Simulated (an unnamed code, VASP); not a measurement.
# La in VASP and in the unnamed code

```
La
1.0
     3.30659    0.00000    0.00000
    -1.65330    2.86359    0.00000
     0.00000    0.00000   10.69263
La
4
Direct
  0.00000 0.00000 0.00000
  0.00000 0.00000 0.50000
  0.33333 0.66667 0.25000
  0.66667 0.33333 0.75000
```

Change from the starting cell: volume scaled by 0.68, LAPW.

Alike in both runs: task single point; functional PBE; k mesh 9 × 9 × 3; occupations fermi-dirac, width 0.08 eV; no spin polarisation.

```csv
,VASP,unnamed code
version,VASP 6.6.1,unnamed code
potentials or method,"VASP PAW PBE potentials, release 64 (La), cutoff 520 eV","all-electron LAPW, scalar-relativistic"
```

|  | VASP | unnamed code | unnamed code less VASP |
| --- | --- | --- | --- |
| pressure (GPa) | 16.4 | 16.4 | -0.02 |
| traceless stress, the component that is largest in VASP (GPa) | -0.16 | -0.16 | +0.002 |

The unnamed code ran all-electron here, and VASP with PAW potentials.

Neither program's run includes spin-orbit coupling.

Run times:

|  | VASP | unnamed code |
| --- | --- | --- |
| wall time | not given | 33 s |
| run on | 1 core | 1 thread |
| processor | Intel Xeon 6975P-C (Granite Rapids) | Arm Neoverse V1 |
| launch command | `mpirun -np 1 vasp_std > vasp.out` | `dft run input.yaml --threads 1 --pin off --max-ram 3072MiB --backend cpu --events-out ev --progress --plain --runs-dir out` |

Each run was timed once on a host shared with other jobs, which can slow it. A time includes anything else that the run computed. The unnamed code was a development build.
